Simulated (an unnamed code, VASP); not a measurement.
# WSeS: VASP beside the unnamed code

```
CELL_PARAMETERS angstrom
3.15284 0.00000 0.00000
-1.57642 2.73044 0.00000
0.00000 0.00000 24.32000
ATOMIC_POSITIONS crystal
S 0.00000 0.00000 0.55889
W 0.33333 0.66667 0.62220
Se 0.00000 0.00000 0.69259
```

Alike in both runs: task single point; functional LDA; k mesh 12 × 12 × 1; occupations gaussian, width 0.04 eV; no spin polarisation.

|  | VASP | unnamed code |
| --- | --- | --- |
| version | VASP 6.6.1 | unnamed code |
| potentials or method | VASP PAW LDA potentials, release 64 (S, W_sv, Se), cutoff 400 eV | scalar-relativistic, plane waves, PAW |
| valence electrons in the cell | 26 | 36 |

|  | VASP | unnamed code | unnamed code less VASP |
| --- | --- | --- | --- |
| gap on the k mesh at the Fermi level (eV) | 1.77 | 1.77 | -0.004 |
| least direct gap on the mesh (eV) | 2.04 | 2.04 | -0.006 |
| rms of the force components (eV/Å) | 0.040 | 0.005 | -0.0353 |

The unnamed code warns that its potentials were made for another functional, while VASP's fit it. LDA's correlation is that of Perdew and Zunger in VASP and of Perdew and Wang (1992) in the unnamed code. Atom by atom the forces differ by 0.044 eV/Å (rms over components). VASP's potentials hold 26 valence electrons a cell and the unnamed code's 36, so a difference there can come from the potentials and not from the codes. The unnamed code's warnings: xc potential rough in thin density.

Spin-orbit coupling is off throughout.

Time and hardware:

- unnamed code: 7 s of wall time on 2 threads of an Intel Xeon Platinum 8259CL (Skylake/Cascade Lake), started by `dft run input.yaml --threads 2 --pin off --max-ram 5120MiB --backend cpu --events-out ev --progress --plain --runs-dir out`.

Each time is that of a single run on a shared host, so it is rough. A time includes anything else that the run computed. The unnamed code was a development build. These times show the scale of the cost.
